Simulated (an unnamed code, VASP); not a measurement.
## Ge2W3 in VASP and in the unnamed code

```
Ge W
1.0
     2.29617    1.32570    4.39183
    -2.29617    1.32570    4.39183
     0.00000   -2.65139    4.39183
Ge W
2 3
Direct
  0.19995 0.19995 0.19995
  0.80005 0.80005 0.80005
  0.60050 0.60050 0.60050
  0.39950 0.39950 0.39950
  0.00000 0.00000 0.00000
```

Change from the starting cell: species swapped into the Li3Ga2 type (R-3m, No. 166).

Alike in both runs: functional PBE; k mesh 12 × 12 × 12; occupations gaussian, width 0.1 eV; no spin polarisation.

The unnamed code relaxed the structure, and its values are those at the end. VASP's run is a single point on that final structure, the one shown.

|  | VASP | unnamed code |
| --- | --- | --- |
| version | VASP 6.6.1 | unnamed code |
| potentials or method | VASP PAW PBE potentials, release 64 (Ge_d, W_sv) | scalar-relativistic, plane waves, PAW |
| plane-wave cutoff (eV) | 500 | 420 |
| valence electrons in the cell | 70 | 70 |

|  | VASP | unnamed code | unnamed code less VASP |
| --- | --- | --- | --- |
| gap on the k mesh at the Fermi level (eV) | none | none | - |
| pressure (GPa) | 0.3 | 0.0 | -0.28 |

A gap of «none» marks a metal or a gap that the smearing closes.

Spin-orbit coupling is off throughout.

How long it took:

- unnamed code: 6.0 min of wall time on 1 thread of an Intel Xeon at 2.5 GHz (Skylake/Cascade Lake), started by `dft run input.yaml --threads 1 --pin off --max-ram 2560MiB --backend cpu --events-out ev --progress --plain --runs-dir out`.

Each time is that of a single run on a shared host, so it is rough. The unnamed code's time covers its whole relaxation, of 5 steps. The unnamed code was a development build.
